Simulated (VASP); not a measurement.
# SiC: single point with r2SCAN+rVV10

The system is SiC.

```
CELL_PARAMETERS angstrom
0.00000 1.96450 1.96450
1.96450 0.00000 1.96450
1.96450 1.96450 0.00000
ATOMIC_POSITIONS crystal
Si 0.00000 0.00000 0.00000
C 0.25000 0.25000 0.25000
```

```json
{
 "Program": "VASP 6.6.1",
 "Task": "single point",
 "Functional": "r2SCAN",
 "Dispersion": "rVV10",
 "Potentials or basis": "VASP PAW PBE potentials, release 64 (Si, C)",
 "Cutoff": "660 eV",
 "k mesh": "12 × 12 × 12",
 "Occupations": "gaussian, width 0.02 eV",
 "Spin": "no spin polarisation",
 "Dipole correction": "no",
 "Further INCAR settings": "ALGO = Normal; EDIFF = 1e-06; NBANDS = 11"
}
```

The pressure is 124.2 GPa. The band gap on the k mesh is 1.44 eV (least direct gap 5.35 eV).

Levels at points of the mesh, in eV from the valence-band top:
```
           k point  band 2  band 3  band 4  band 5  band 6  band 7
(0.00, 0.00, 0.00)    0.00    0.00    0.00   10.55   10.55   10.55
(0.50, 0.00, 0.00)  -10.73   -1.13   -1.13    9.23    9.23    9.24
(0.50, 0.50, 0.00)   -9.22   -3.92   -3.92    1.44    6.22   19.26
```

Run time: 98 s on 1 thread of Intel(R) Xeon(R) Processor (Emerald Rapids), on a shared host, peak memory 0.22 GiB.

Caveat: the cell stands under pressure; the PAW data sets were made with another functional, which shifts forces and pressure a little. r2SCAN opens gaps a little over a GGA but as a rule still falls short of measured ones.
